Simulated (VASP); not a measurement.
A run of VASP 6.6.1:

POSCAR

```
BaTiO3
1.0
    3.9939696204      0.0000000000      0.0000000000
    0.0000000000      3.9939696204      0.0000000000
    0.0000000000      0.0000000000      4.1538679918
Ba Ti O
1 1 3
Direct
    0.0000000000      0.0000000000      0.0000000000
    0.5000000000      0.5000000000      0.5000000000
    0.5000000000      0.5000000000      0.0000000000
    0.5000000000      0.0000000000      0.5000000000
    0.0000000000      0.5000000000      0.5000000000
```

File INCAR.step1:

```
SYSTEM = BaTiO3
ALGO = Normal ; EDIFF = 1E-4
ENCUT = 520 ; GGA = PE
ISMEAR = 0 ; LASPH = .TRUE.
LCHARG = .FALSE. ; LREAL = .FALSE.
LWAVE = .TRUE. ; NBANDS = 28
NELM = 60 ; PREC = Accurate
SIGMA = 0.05
```

File INCAR.step2:

```
SYSTEM = BaTiO3
ALGO = Normal ; EDIFF = 1E-6
ENCUT = 520 ; ISIF = 2
ISMEAR = 0 ; ISTART = 1
LASPH = .TRUE. ; LCHARG = .FALSE.
LMIXTAU = .TRUE. ; LREAL = .FALSE.
LWAVE = .FALSE. ; METAGGA = R2SCAN
NBANDS = 28 ; NELM = 60
PREC = Accurate ; SIGMA = 0.05
```

The input KPOINTS:

```
k-points
0
G
  8 8 8
  0 0 0
```

Potentials or basis: VASP PAW PBE potentials, release 64 (Ba_sv, Ti_sv, O).

The run is started by

```sh
$ cat potpaw_PBE.64/Ba_sv/POTCAR potpaw_PBE.64/Ti_sv/POTCAR potpaw_PBE.64/O/POTCAR > POTCAR
$ cp INCAR.step1 INCAR
$ mpirun -np 1 vasp_std > vasp.out
$ cp INCAR.step2 INCAR
$ mpirun -np 1 vasp_std > vasp.out
```

Hardware: 1 thread of Intel Xeon 8259CL (shared host).

Question: Estimate the wall time of this run.

Answer: Wall time 11 min on 1 thread of Intel Xeon 8259CL, with other jobs on the host, peak memory 0.28 GiB. Counts: k points 75.
